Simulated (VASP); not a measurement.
Runs of VASP 6.6.1 on LiF. The structure is that of space group Fm-3m (No. 225), or close to it. The cells are those of the table. 

```csv
cell,gap on the mesh (eV),pressure (GPa)
"a = 2.835 Å, angles 60.0°, 2 atoms",10.39,-1.4
"a = 2.807 Å, angles 60.0°, 2 atoms",(b),(a)
"a = 2.821 Å, angles 60.0°, 2 atoms",(c),-0.3
"a = 2.828 Å, angles 59.7°, 2 atoms",10.53,-0.4
```

Alike in all rows: task single point; level r2SCAN; potentials or basis VASP PAW PBE potentials, release 64 (Li_sv, F); no spin polarisation; k mesh 10 × 10 × 10; cutoff (eV) 830; smearing gaussian 0.01 eV.

Question: Estimate the missing entries.

Answer: (a) 0.7; (b) 10.70; (c) 10.54.

Caveats: the PAW data sets were made with another functional, which shifts forces and pressure a little.

A k mesh can miss the band edges.

Time and hardware: 4 timed runs behind this (r2SCAN single point; inputs of 2 atoms) took 79 s to 3 min of wall time each, on one MPI rank of Intel Xeon (Emerald Rapids) or Intel Xeon 8481C. The hosts were shared with other jobs.
